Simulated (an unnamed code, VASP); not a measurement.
# One calculation of TiAl3, two programs

File INCAR:

```
SYSTEM = TiAl3
PREC = Accurate ; ENCUT = 600
EDIFF = 1E-7 ; ISMEAR = 0
SIGMA = 0.1 ; LREAL = .FALSE.
LASPH = .TRUE. ; NELM = 60
ALGO = Normal ; ISIF = 3
LWAVE = .FALSE. ; LCHARG = .FALSE.
GGA = PE ; IBRION = 2
NSW = 90 ; EDIFFG = -0.04
```

File KPOINTS:

```
Automatic mesh
0
G
  6 6 4
  0 0 0
```

POSCAR

```
TiAl3
1.0
    3.7359286800      0.0000000000      0.0000000000
    0.0000000000      3.7359286800      0.0000000000
    0.0000000000      0.0000000000      4.7026464000
Ti Al
1 3
Direct
    0.5000000000      0.5000000000      0.9438219900
    0.5000000000      0.0000000000      0.3454438800
    0.0000000000      0.5000000000      0.3454438800
    0.5000000000      0.5000000000      0.4639863900
```

Input for the unnamed code:

```yaml
crystal:
  lattice:
    - [3.73592868, 0.0, 0.0]
    - [0.0, 3.73592868, 0.0]
    - [0.0, 0.0, 4.7026464]
  atoms:
    - { symbol: Ti, position: [0.5, 0.5, 0.94382199] }
    - { symbol: Al, position: [0.5, 0.0, 0.34544388] }
    - { symbol: Al, position: [0.0, 0.5, 0.34544388] }
    - { symbol: Al, position: [0.5, 0.5, 0.46398639] }
basis:
  ecutwfc: 420
kpoints:
  mp_grid: { grid: [6, 6, 4] }
hamiltonian:
  xc: pbe
scf:
  occupations: { method: gaussian, width: 0.1 }
  lower_state_search: "off"
output:
  forces: true
  stress: true
  eigenvalues: true
relax:
  adjacent_minimum: "off"
  f_tol: 0.04
  max_steps: 70
  cell: { stress_tol: 0.4 }
```

Alike in both runs: task relaxation of cell and atoms; functional PBE; k mesh 6 × 6 × 4; occupations gaussian, width 0.1 eV; no spin polarisation.

|  | VASP | unnamed code |
| --- | --- | --- |
| version | VASP 6.6.1 | unnamed code |
| potentials or method | VASP PAW PBE potentials, release 64 (Ti_sv, Al), cutoff 600 eV | scalar-relativistic, plane waves, PAW |
| valence electrons in the cell | 21 | 21 |

The unnamed code gave:

- gap on the k mesh at the Fermi level, each at its own relaxed structure (eV): none
- relaxed volume (Å³/atom): 24.70
- relaxed cell length with the largest relative difference (Å): 3.931

Question: What did VASP give for the same quantities?

Answer: gap on the k mesh at the Fermi level, each at its own relaxed structure (eV): none; relaxed volume (Å³/atom): 24.64; relaxed cell length with the largest relative difference (Å): 3.922.

A gap of «none» marks a metal or a gap that the smearing closes.

Noted on VASP's run: the volume moved by over 15 %.

Cost of the runs:

|  | unnamed code | VASP |
| --- | --- | --- |
| wall time | 80 s | not given |
| run on | 1 thread | 1 core |
| processor | Intel Xeon at 2.7 GHz | Intel Xeon 6975P-C (Granite Rapids) |
| launch command | `dft run input.yaml --threads 1 --pin off --max-ram 2560MiB --backend cpu --events-out ev --progress --plain --runs-dir out` | `mpirun -np 1 vasp_std > vasp.out` |

Each run was timed once on a shared host, so it is rough. The unnamed code's time covers its whole relaxation, of 14 steps. The unnamed code was a development build.
